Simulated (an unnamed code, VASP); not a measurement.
**PtSe2S in VASP and in the unnamed code**

```xyz
4
Lattice="3.7070 0.0000 0.0000 -1.8535 3.2104 0.0000 0.0000 0.0000 19.6491" Properties=species:S:1:pos:R:3 pbc="T T T"
Se    1.8535    1.0701    4.0000
Se    0.0000    2.1403    6.6491
Pt    0.0000    0.0000    5.3245
S     2.4714    0.7134    7.4391
```

Alike in both runs: task single point; functional PBE; dispersion D3(BJ); k mesh 9 × 9 × 1; occupations gaussian, width 0.05 eV; collinear spin.

```csv
,VASP,unnamed code
version,VASP 6.6.1,unnamed code
potentials or method,"VASP PAW PBE potentials, release 64 (Se, Pt, S)","scalar-relativistic, plane waves, PAW"
plane-wave cutoff (eV),400,420
valence electrons in the cell,28,56
```

```tsv
	VASP	unnamed code	unnamed code less VASP
gap on the k mesh at the Fermi level (eV)	none	none	-
rms of the force components (eV/Å)	2.083	2.086	+0.0030
net moment per atom (μB)	0.00	0.00	0.000
work function, face that differs most (eV)	4.95	4.96	+0.009
```

A gap of «none» marks a metal or a gap that the smearing closes. VASP's potentials hold 28 valence electrons a cell and the unnamed code's 56, so a difference there can come from the potentials and not from the codes. The unnamed code's warnings: seeded moment not kept.

Spin-orbit coupling is off throughout.

Cost of the runs:

|  | VASP | unnamed code |
| --- | --- | --- |
| wall time | not given | 13 s |
| run on | 1 core | 2 threads |
| processor | virtual AMD Turin | Intel Xeon 6975P-C (Granite Rapids) |
| launch command | `mpirun -np 1 vasp_std > vasp.out` | `dft run input.yaml --threads 2 --pin off --max-ram 6144MiB --backend cpu --events-out ev --progress --plain --runs-dir out` |

Each time is that of a single run on a host shared with other jobs, which can slow it. A run may also have computed things that aren't shown. The unnamed code was a development build. These times show the scale of the cost.
